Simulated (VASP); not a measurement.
# Ga2SbN (R3m) in VASP: single point with PBE

Aim: the single point of Ga2SbN with PBE.

All numbers are computed with VASP 6.6.1; they aren't measurements. Logs are shortened: lines on timing, memory, paths and dates and some standing lists are left out, and cuts for length are marked.

## 1. The cell of the first run

Symmetry: R3m, No. 160, trigonal system. Conventional cell: a = 3.702 Å, b = 3.702 Å, c = 20.129 Å, α = 90.00°, β = 90.00°, γ = 120.00°. Within 2.7 Å of Ga (site symmetry 3m) lie 1 N at 1.95 Å and 3 Sb at 2.61 Å. Ga (site symmetry 3m) has 3 N at 2.18 Å and 1 Sb at 2.80 Å within 2.9 Å. Sb (site symmetry 3m) has 4 Ga at 2.61 to 2.80 Å within 3.4 Å. Within 2.6 Å of N (site symmetry 3m) lie 4 Ga at 1.95 to 2.18 Å.

## 2. Single point, PBE

The input, INCAR:

```
  ALGO = Normal
  EDIFF = 1E-6
  ENCUT = 600
  GGA = PE
  GGA_COMPAT = F
  ISIF = 2
  ISMEAR = -1
  LASPH = T
  LCHARG = F
  LREAL = F
  LWAVE = F
  NBANDS = 26
  NELM = 120
  PREC = Accurate
  SIGMA = 0.15
```

The input, KPOINTS:

```
k-points
0
Gamma
  12 12 12
```

The input, POSCAR:

```
Ga2SbN
1.0
    1.8507666005      1.0685405952      6.7097144643
   -1.8507666005      1.0685405952      6.7097144643
    0.0000000000     -2.1370811898      6.7097144643
Ga Sb N
2 1 1
Direct
    0.0270285522      0.0270285522      0.0270285522
    0.4799232889      0.4799232889      0.4799232889
    0.6190282507      0.6190282507      0.6190282507
    0.1240199082      0.1240199082      0.1240199082
```

Potentials or basis: VASP PAW PBE potentials, release 64 (Ga_d, Sb, N).

Command:

```bash
cat potpaw_PBE.64/Ga_d/POTCAR potpaw_PBE.64/Sb/POTCAR potpaw_PBE.64/N/POTCAR > POTCAR
mpirun -np 1 vasp_std > vasp.out
```

OUTCAR:

```text
EDIFF = 1E-6
   ENCUT = 600
   GGA = PE
   ISIF = 2
   ISMEAR = -1
   LASPH = T
   LREAL = F
   NELM = 120
   PREC = Accurate

 ion  position               nearest neighbor table
   1  0.027  0.027  0.027-   4 1.95   3 2.61   3 2.61   3 2.61
   2  0.480  0.480  0.480-   4 2.18   4 2.18   4 2.18   3 2.80
   3  0.619  0.619  0.619-   1 2.61   1 2.61   1 2.61   2 2.80
   4  0.124  0.124  0.124-   1 1.95   2 2.18   2 2.18   2 2.18

  LATTYP: Found a trigonal (rhomboedric) cell.
 ALAT       =     7.0418310265
 COS(alpha) =     0.8618464327

  Lattice vectors:

 A1 = (   1.8507666005,   1.0685405952,   6.7097144643)
 A2 = (  -1.8507666005,   1.0685405952,   6.7097144643)
 A3 = (   0.0000000000,  -2.1370811898,   6.7097144643)

Analysis of symmetry for initial positions (statically):
=====================================================================
 Subroutine PRICEL returns:
 Original cell was already a primitive cell.

 Routine SETGRP: Setting up the symmetry group for a
 trigonal (rhombohedral) supercell.

 Subroutine GETGRP returns: Found  6 space group operations
 (whereof  6 operations were pure point group operations)
 out of a pool of 12 trial point group operations.

The static configuration has the point symmetry C_3v.

Analysis of symmetry for dynamics (positions and initial velocities):
=====================================================================
 Subroutine PRICEL returns:
 Original cell was already a primitive cell.

 Routine SETGRP: Setting up the symmetry group for a
 trigonal (rhombohedral) supercell.

 Subroutine GETGRP returns: Found  6 space group operations
 (whereof  6 operations were pure point group operations)
 out of a pool of 12 trial point group operations.

The dynamic configuration has the point symmetry C_3v.

 Subroutine INISYM returns: Found  6 space group operations
 (whereof  6 operations are pure point group operations),
 and found     1 'primitive' translations

----------------------------------------------------------------------------------------

                                     Primitive cell

  volume of cell :      79.6156

  direct lattice vectors                    reciprocal lattice vectors
     1.850766601  1.068540595  6.709714464     0.270158322  0.155975980  0.049679213
    -1.850766601  1.068540595  6.709714464    -0.270158322  0.155975980  0.049679213
     0.000000000 -2.137081190  6.709714464     0.000000000 -0.311951960  0.049679213

  length of vectors
     7.041831026  7.041831026  7.041831026     0.315882968  0.315882968  0.315882968

  position of ions in fractional coordinates (direct lattice)
     0.027028552  0.027028552  0.027028552
     0.479923289  0.479923289  0.479923289
     0.619028251  0.619028251  0.619028251
     0.124019908  0.124019908  0.124019908

  ion indices of the primitive-cell ions
   primitive index   ion index
                 1           1
                 2           2
                 3           3
                 4           4

----------------------------------------------------------------------------------------

 KPOINTS: k-points

Automatic generation of k-mesh.
 Grid dimensions read from file:
 generate k-points for:   12   12   12

 Generating k-lattice:

  Cartesian coordinates                     Fractional coordinates (reciprocal lattice)
     0.022513194  0.012997998  0.004139934     0.083333333  0.000000000 -0.000000000
    -0.022513194  0.012997998  0.004139934     0.000000000  0.083333333 -0.000000000
     0.000000000 -0.025995997  0.004139934    -0.000000000 -0.000000000  0.083333333

  Length of vectors
     0.026323581  0.026323581  0.026323581

  Shift w.r.t. Gamma in fractional coordinates (k-lattice)
     0.000000000  0.000000000  0.000000000

 Subroutine IBZKPT returns following result:
 ===========================================

 Found    189 irreducible k-points:

 Following reciprocal coordinates:
            Coordinates               Weight
  0.000000  0.000000  0.000000      1.000000
  0.083333  0.000000 -0.000000      6.000000
  0.166667 -0.000000 -0.000000      6.000000
  0.250000  0.000000 -0.000000      6.000000
  0.333333 -0.000000 -0.000000      6.000000
  0.416667 -0.000000 -0.000000      6.000000
[... 16 lines left out ...]
  0.500000  0.166667 -0.000000     12.000000
 -0.416667  0.166667  0.000000     12.000000
 [... further k-points ...]
   k-points           NKPTS =    189   k-points in BZ     NKDIM =    189   number of bands    NBANDS=     26
   number of dos      NEDOS =    301   number of ions     NIONS =      4
   total plane-waves  NPLWV = 175616
   dimension x,y,z NGX =    56 NGY =   56 NGZ =   56
   dimension x,y,z NGXF=   112 NGYF=  112 NGZF=  112
   ions per type =               2   1   1
   NGX,Y,Z   is equivalent  to a cutoff of  13.22, 13.22, 13.22 a.u.
   NGXF,Y,Z  is equivalent  to a cutoff of  26.44, 26.44, 26.44 a.u.
 SYSTEM =  unknown system
   PREC   = accura    normal or accurate (medium, high low for compatibility)
   ISTART =      0    job   : 0-new  1-cont  2-samecut
   ICHARG =      2    charge: 1-file 2-atom 10-const
   ISPIN  =      1    spin polarized calculation?
   LNONCOLLINEAR =      F non collinear calculations
   LSORBIT =      F    spin-orbit coupling
   LASPH  =      T    aspherical Exc in radial PAW
   ENCUT  =  600.0 eV  44.10 Ry    6.64 a.u.  14.06 14.06 14.06*2*pi/ulx,y,z
   NELM   =    120;   NELMIN=  2; NELMDL= -5     # of ELM steps
   EDIFF  = 0.1E-05   stopping-criterion for ELM
   LREAL  =      F    real-space projection
   EDIFFG = 0.1E-04   stopping-criterion for IOM
   NSW    =      0    number of steps for IOM
   IBRION =     -1    ionic relax: 0-MD 1-quasi-New 2-CG
   NFREE  =      0    steps in history (QN), initial steepest desc. (CG)
   ISIF   =      2    stress and relaxation
   ISYM   =      2    0-nonsym 1-usesym 2-fastsym
   POTIM  = 0.5000    time-step for ionic-motion
   TEBEG  =    0.0;   TEEND  =   0.0 temperature during run
   PSTRESS=    0.0 pullay stress
   NELECT =      36.0000    total number of electrons
   NUPDOWN=      -1.0000    fix difference up-down
   EMIN   =  10.00;   EMAX   =-10.00  energy-range for DOS
   EFERMI =   0.00;   METHOD = LEGACY
   ISMEAR =    -1;   SIGMA  =   0.15  broadening in eV -4-tet -1-fermi 0-gaus
   EFERMI_NEDOS =   21; number of points for ismear=-14 and -15
   IALGO  =     38    algorithm
   IMIX   =      4    mixing-type and parameters
     AMIX     =   0.40;   BMIX     =  1.00
     AMIX_MAG =   1.60;   BMIX_MAG =  1.00
  volume/ion in A,a.u.               =      19.90       134.32
  Fermi-wavevector in a.u.,A,eV,Ry     =   1.256540  2.374516 21.482143  1.578893
  Thomas-Fermi vector in A             =   2.390243
   LORBIT       =      0    0 simple, 1 ext, 2 COOP (PROOUT), +10 PAW based schemes
   GGA     = PE    functional components
   LHFCALC =     F    Hartree Fock is set to
   AEXX    =    0.0000 exact exchange contribution
   IVDW    =     0    specifies the selected vdW correction
   LEPSILON=     F    determine dielectric tensor
   LRPA    =     F    only Hartree local field effects (RPA)
 non-spin polarized calculation
  energy-cutoff  :      600.00
  volume of cell :       79.62
 maximum number of plane-waves:      2691
   NGX = 29   NGY = 29   NGZ = 29

 number of electron      36.0000005 magnetization

 Free energy of the ion-electron system (eV)
  ---------------------------------------------------
  ext. energy  EPLUGINS =         0.00000000
  ---------------------------------------------------
  free energy    TOTEN  =       -17.53928895 eV

  energy without entropy =      -17.44454785  energy(sigma->0) =      -17.49191840

 E-fermi :   5.8867     XC(G=0): -10.0420

 val. band max:        5.8810650570   @ k =  -0.4167   0.5000   0.4167
 cond. band min:       5.8909316710   @ k =   0.2500   0.1667   0.0000
 fundamental gap:      0.0098666140
 Fermi energy:         5.8867281149

 k-point     1 :       0.0000    0.0000    0.0000
  band No.  band energies     occupation
      1     -10.4348      2.00000
      2      -9.6763      2.00000
      3      -9.6763      2.00000
      4      -9.6494      2.00000
      5      -9.6225      2.00000
      6      -9.6225      2.00000
[... 18 lines left out ...]
     25      11.3758      0.00000
     26      11.3758      0.00000

 k-point     2 :       0.0833    0.0000   -0.0000
  band No.  band energies     occupation
      1     -10.4281      2.00000
      2      -9.6916      2.00000
      3      -9.6748      2.00000
      4      -9.6339      2.00000
      5      -9.6200      2.00000
      6      -9.6160      2.00000
[... 18 lines left out ...]
     25      11.6162      0.00000
     26      11.7230      0.00000

 k-point     3 :       0.1667   -0.0000   -0.0000
  band No.  band energies     occupation
      1     -10.4123      2.00000
      2      -9.7059      2.00000
      3      -9.6714      2.00000
      4      -9.6336      2.00000
      5      -9.6120      2.00000
      6      -9.5841      2.00000
[... 18 lines left out ...]
     25      12.2729      0.00000
     26      12.5958      0.00000

 k-point     4 :       0.2500    0.0000   -0.0000
  band No.  band energies     occupation
      1     -10.3963      2.00000
      2      -9.7112      2.00000
      3      -9.6687      2.00000
      4      -9.6386      2.00000
      5      -9.5991      2.00000
      6      -9.5497      2.00000
[... 18 lines left out ...]
     25      12.1073      0.00000
     26      12.9907      0.00000

 k-point     5 :       0.3333   -0.0000   -0.0000
  band No.  band energies     occupation
      1     -10.3859      2.00000
      2      -9.7107      2.00000
      3      -9.6674      2.00000
      4      -9.6437      2.00000
      5      -9.5845      2.00000
      6      -9.5232      2.00000
[... 18 lines left out ...]
     25      11.9119      0.00000
     26      13.4209      0.00000

 k-point     6 :       0.4167   -0.0000   -0.0000
  band No.  band energies     occupation
      1     -10.3812      2.00000
      2      -9.7088      2.00000
      3      -9.6671      2.00000
      4      -9.6470      2.00000
      5      -9.5731      2.00000
      6      -9.5125      2.00000
[... 427 lines left out ...]
 k-point    21 :       0.3333    0.1667    0.0000
  band No.  band energies     occupation
      1     -10.3896      2.00000
      2      -9.7114      2.00000
      3      -9.6712      2.00000
      4      -9.6382      2.00000
      5      -9.5959      2.00000
      6      -9.5333      2.00000
[... 18 lines left out ...]
     25      12.3263      0.00000
     26      13.0484      0.00000

 k-point    22 :       0.4167    0.1667   -0.0000
  band No.  band energies     occupation
      1     -10.3816      2.00000
      2      -9.7100      2.00000
      3      -9.6728      2.00000
      4      -9.6410      2.00000
      5      -9.5858      2.00000
      6      -9.5116      2.00000
[... 18 lines left out ...]
     25      12.6300      0.00000
     26      13.3252      0.00000

 k-point    23 :       0.5000    0.1667   -0.0000
  band No.  band energies     occupation
      1     -10.3777      2.00000
      2      -9.7080      2.00000
      3      -9.6742      2.00000
      4      -9.6430      2.00000
      5      -9.5782      2.00000
      6      -9.5028      2.00000
[... 18 lines left out ...]
     25      12.5593      0.00000
     26      13.2601      0.00000

 k-point    24 :      -0.4167    0.1667    0.0000
  band No.  band energies     occupation
      1     -10.3767      2.00000
      2      -9.7071      2.00000
      3      -9.6750      2.00000
      4      -9.6436      2.00000
      5      -9.5754      2.00000
      6      -9.5020      2.00000
[... 18 lines left out ...]
     25      12.3642      0.00000
     26      13.3443      0.00000

 [... further k-points ...]
[... 5 lines left out ...]
  --------------------------------------------------------------------------------------
  -------------------------------------------------------------------------------------
  Total        0.0381728      0.0381728      0.0509536      0.0000000      0.0000000      0.0000000
  in kB        0.7681858      0.7681858      1.0253870      0.0000000      0.0000000      0.0000000
  external PRESSURE =       0.8539196 kB  Pullay stress =       0.0000000 kB

 VOLUME and BASIS-vectors are now :
 -----------------------------------------------------------------------------
  energy-cutoff  :      600.00
  volume of cell :       79.62
      direct lattice vectors                 reciprocal lattice vectors
     1.850766601  1.068540595  6.709714464     0.270158322  0.155975980  0.049679213
    -1.850766601  1.068540595  6.709714464    -0.270158322  0.155975980  0.049679213
     0.000000000 -2.137081190  6.709714464     0.000000000 -0.311951960  0.049679213

 POSITION                                       TOTAL-FORCE (eV/Angst)
 -----------------------------------------------------------------------------------
      0.00000      0.00000      0.54406         0.000000      0.000000      0.001211
      0.00000      0.00000      9.66044         0.000000      0.000000      0.006123
      0.00000      0.00000     12.46051         0.000000     -0.000000     -0.012644
      0.00000      0.00000      2.49641         0.000000      0.000000      0.005310
 -----------------------------------------------------------------------------------
    total drift:                               -0.000000     -0.000000     -0.000290

  FREE ENERGIE OF THE ION-ELECTRON SYSTEM (eV)
  ---------------------------------------------------
  free  energy   TOTEN  =       -17.5392889476 eV

  energy  without entropy=      -17.4445478497  energy(sigma->0) =      -17.49191840
```

Run time: 29 min. Hardware: 1 thread of Oxide Virtual Turin-like, shared host; peak memory 0.72 GiB.

What came out:

```
Free energy            : -17.5393 eV
Pressure               : 0.1 GPa
Largest force          : 0.013 eV/Å
Band gap on the k mesh : zero (bands 18 and 19 overlap by 1.94 eV)
```

Forces in eV/Å, atoms in the order of the input:
```
Ga   0.000  0.000  0.001
Ga   0.000  0.000  0.006
Sb   0.000  0.000 -0.013
N    0.000  0.000  0.005
```

Levels at points of the mesh, in eV from the Fermi level:
```
           k point  band 14  band 15  band 16  band 17  band 18  band 19  band 20  band 21  band 22  band 23
(0.00, 0.00, 0.00)    -2.98    -2.98    -2.67    -2.21     1.51     1.51     2.96     4.76     4.76     4.96
(0.50, 0.00, 0.00)    -6.40    -4.53    -3.87    -3.86    -0.80     0.90     1.46     3.05     3.15     5.51
(0.50, 0.50, 0.00)    -7.00    -4.00    -3.92    -2.10    -0.58    -0.43     0.48     1.74     4.43     4.79
(0.50, 0.50, 0.50)    -5.52    -2.96    -2.96    -0.94     1.37     1.37     2.20     4.67     4.95     4.95
```

Caveat: spin-orbit coupling is left out, which moves the levels of the heavy elements.
